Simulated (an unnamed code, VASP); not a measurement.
**GeMo3Pt in VASP and in the unnamed code**

```
Ge Mo Pt
1.0
    -0.00013   -0.00160    4.70256
     6.38808   -0.00279    0.00266
    -3.19632    5.51443    0.00124
Ge Mo Pt
2 6 2
Direct
  0.99999 0.00006 0.00003
  0.49997 0.00006 0.00002
  0.25004 0.11172 0.41261
  0.75008 0.70037 0.11234
  0.24988 0.58742 0.69952
  0.75000 0.88811 0.58738
  0.24985 0.29966 0.88755
  0.75014 0.41269 0.30060
  0.74994 0.33312 0.66666
  0.25010 0.66678 0.33328
```

Change from the starting cell: cell x1, atoms moved at random (sigma 0.15 Å) and cell strained at random (1.5 %), then relaxed without symmetry.

Alike in both runs: functional PBE; k mesh 4 × 6 × 6; occupations gaussian, width 0.2 eV; no spin polarisation.

The unnamed code relaxed the structure, and its values are those at the end. VASP's run is a single point on that final structure, the one shown.

|  | VASP | unnamed code |
| --- | --- | --- |
| version | VASP 6.6.1 | unnamed code |
| potentials or method | VASP PAW PBE potentials, release 64 (Ge_d, Mo_sv, Pt) | scalar-relativistic, plane waves, PAW |
| plane-wave cutoff (eV) | 520 | 420 |
| valence electrons in the cell | 132 | 148 |

The unnamed code gave:

- gap on the k mesh at the Fermi level (eV): none
- pressure (GPa): 0.1
- rms of the force components (eV/Å): 0.004

Q: Estimate VASP's values.

A: gap on the k mesh at the Fermi level (eV): none; pressure (GPa): 0.2; rms of the force components (eV/Å): 0.010.

A gap of «none» marks a metal or a gap that the smearing closes. VASP's potentials hold 132 valence electrons a cell and the unnamed code's 148, so a difference there can come from the potentials and not from the codes.

Neither program's run includes spin-orbit coupling.

How long it took:

- unnamed code: 20 min of wall time on 1 thread of an Intel Xeon at 2.7 GHz, started by `dft run input.yaml --threads 1 --pin off --max-ram 2560MiB --backend cpu --events-out ev --progress --plain --runs-dir out`.

Each time is that of a single run on a host shared with other jobs, which can slow it. The unnamed code's time covers its whole relaxation, of 11 steps. The unnamed code was a development build.
